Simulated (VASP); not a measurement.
Write the native input for VASP 6.6.1 that does the following.

```
Task                   : single point
Functional             : PBE
Dispersion             : D3(BJ)
Potentials or basis    : VASP PAW PBE potentials, release 64 (Sc_sv, Si)
Cutoff                 : 500 eV
k mesh                 : 8 × 8 × 6
Occupations            : gaussian, width 0.05 eV
Spin                   : no spin polarisation
Dipole correction      : no
Further INCAR settings : ALGO = Normal; EDIFF = 1e-06; NBANDS = 16
```

The structure of ScSi2 lies in POSCAR:

```
ScSi2
1.0
    3.9133394349      0.0000000000      0.0000000000
   -1.9566697174      3.3890513642      0.0000000000
    0.0000000000      0.0000000000      3.3851514973
Sc Si
1 2
Direct
    0.0000000000      0.0000000000      0.0000000000
    0.3333333333      0.6666666667      0.5000000000
    0.6666666667      0.3333333333      0.5000000000
```

One way to write it, as run:

INCAR

```
SYSTEM = ScSi2
PREC     = Accurate       ! precision mode
ENCUT    = 500            ! plane-wave cutoff, eV
EDIFF    = 1E-6           ! SCF threshold, eV
ISMEAR   = 0              ! smearing method
SIGMA    = 0.05           ! smearing width, eV
LREAL    = .False.        ! projectors in reciprocal space
LASPH    = .True.         ! aspherical terms in the spheres
NELM     = 120            ! most SCF steps
ALGO     = Normal         ! electronic algorithm
ISIF     = 2              ! what is computed and relaxed
LWAVE    = .False.        ! write WAVECAR
LCHARG   = .False.        ! write CHGCAR
GGA      = PE             ! functional
IVDW     = 12             ! dispersion correction
NBANDS   = 16             ! bands
GGA_COMPAT= .False.
```

KPOINTS

```
Automatic mesh
0
Gamma
  8 8 6
  0 0 0
```

Potentials or basis: VASP PAW PBE potentials, release 64 (Sc_sv, Si).

Command:

```console
$ cat potpaw_PBE.64/Sc_sv/POTCAR potpaw_PBE.64/Si/POTCAR > POTCAR
$ mpirun -np 1 vasp_std > vasp.out
```

Results of the run:

```
Pressure                   : 9.1 GPa
Band gap on the k mesh     : zero (an odd number of electrons rules out a gap without spin polarisation)
Dispersion energy per atom : -0.487 eV
```

Caveat: three body term missing; the cell stands under pressure; an odd number of electrons without spin polarisation forces a metal; a magnetic or distorted state may lie lower.

It took 29 s on 1 thread of Intel(R) Xeon(R) Processor (Emerald Rapids), with other jobs on the host, peak memory 0.19 GiB.
